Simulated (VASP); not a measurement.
Set up this calculation in VASP 6.6.1, as the native input.

| Quantity | Value |
| --- | --- |
| Task | single point |
| Functional | BLYP |
| Potentials or basis | VASP PAW PBE potentials, release 64 (Ba_sv) |
| Cutoff | 520 eV |
| k mesh | 9 × 9 × 9 |
| Occupations | fermi-dirac, width 0.1 eV |
| Spin | non-collinear spin, zero start, spin-orbit coupling |
| Starting moments | [[0.0, 0.0, 0.0]] μB |
| Dipole correction | no |
| Further INCAR settings | ALGO = Normal; EDIFF = 1e-06; NBANDS = 21 |

The structure of Ba lies in POSCAR:

```
Ba
1.0
   -2.5514374119      2.5514374119      2.5514374119
    2.5514374119     -2.5514374119      2.5514374119
    2.5514374119      2.5514374119     -2.5514374119
Ba
1
Direct
    0.0000000000      0.0000000000      0.0000000000
```

These files were run (other wordings do the same):

INCAR

```
SYSTEM = Ba
PREC     = Accurate       ! precision mode
ENCUT    = 520            ! plane-wave cutoff, eV
EDIFF    = 1E-6           ! SCF threshold, eV
ISMEAR   = -1             ! smearing method
SIGMA    = 0.1            ! smearing width, eV
LREAL    = .False.        ! projectors in reciprocal space
LASPH    = .True.         ! aspherical terms in the spheres
NELM     = 150            ! most SCF steps
ALGO     = Normal         ! electronic algorithm
ISIF     = 2              ! what is computed and relaxed
LWAVE    = .False.        ! write WAVECAR
LCHARG   = .False.        ! write CHGCAR
LNONCOLLINEAR= .True.         ! non-collinear magnetism
MAGMOM   = 0 0 0          ! initial moments
LORBIT   = 11             ! projections on sites
LSORBIT  = .True.         ! spin-orbit coupling
GGA_COMPAT= .False.      
LORBMOM  = .True.       
GGA      = B5             ! functional
ALDAX    = 1.0          
AGGAX    = 1.0          
AGGAC    = 1.0          
ALDAC    = 0.0          
NBANDS   = 21             ! bands
```

KPOINTS

```
Automatic mesh
0
Gamma
  9 9 9
  0 0 0
```

Potentials or basis: VASP PAW PBE potentials, release 64 (Ba_sv).

Run with:

```bash
$ cat potpaw_PBE.64/Ba_sv/POTCAR > POTCAR
$ mpirun -np 1 vasp_ncl > vasp.out
```

Results of the run:

```
Pressure                                              : 0.0 GPa
Net moment                                            : 0.00 μB per cell
Valence electrons inside the program's atomic spheres : Ba 7.89
```

Caveat: the PAW data sets were made with another functional, which shifts forces and pressure a little.

It took 4.1 min on 1 thread of Intel(R) Xeon(R) Processor (Emerald Rapids), with other jobs on the host, peak memory 0.4 GiB.
